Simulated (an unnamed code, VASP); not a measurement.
## AlIn2: VASP beside the unnamed code

```xyz
6
Lattice="-3.2665 3.2665 2.7248 3.2665 -3.2665 2.7248 3.2665 3.2665 -2.7248" Properties=species:S:1:pos:R:3 pbc="T T T"
Al    0.0000    0.0000    4.0872
Al    0.0000    0.0000    1.3624
In    1.0358    4.3023    0.0000
In    2.2307    1.0358    0.0000
In    1.0358    2.2307    2.7248
In    2.2307   -1.0358    2.7248
```

Change from the starting cell: species swapped into the MnGe2 type (I4/mcm, No. 140).

Alike in both runs: task relaxation of cell and atoms; functional PBE; k mesh 4 × 4 × 4; occupations gaussian, width 0.1 eV; no spin polarisation.

```csv
,VASP,unnamed code
version,VASP 6.6.1,unnamed code
potentials or method,"VASP PAW PBE potentials, release 64 (Al, In_d), cutoff 600 eV","scalar-relativistic, plane waves, PAW"
valence electrons in the cell,58,58
```

VASP gave:

| Property | Result |
| --- | --- |
| gap on the k mesh at the Fermi level, each at its own relaxed structure (eV) | none |
| relaxed volume (Å³/atom) | 24.16 |
| relaxed length of the cell vector where the two differ most in proportion (Å) | 5.795 |

Question: Estimate the unnamed code's values.

Answer: gap on the k mesh at the Fermi level, each at its own relaxed structure (eV): none; relaxed volume (Å³/atom): 24.25; relaxed length of the cell vector where the two differ most in proportion (Å): 5.804.

A gap of «none» marks a metal or a gap that the smearing closes.

The k mesh is coarse, so the values compare programs but aren't converged. Noted on VASP's run: the volume moved by over 15 %.

Run times:

- unnamed code: 51 s of wall time on 1 thread of an Intel Xeon at 2.5 GHz (Skylake/Cascade Lake), started by `dft run input.yaml --threads 1 --pin off --max-ram 2560MiB --backend cpu --events-out ev --progress --plain --runs-dir out`.

Each run was timed once on a shared host, so it is rough. The unnamed code's time covers its whole relaxation, of 7 steps. The unnamed code was a development build.
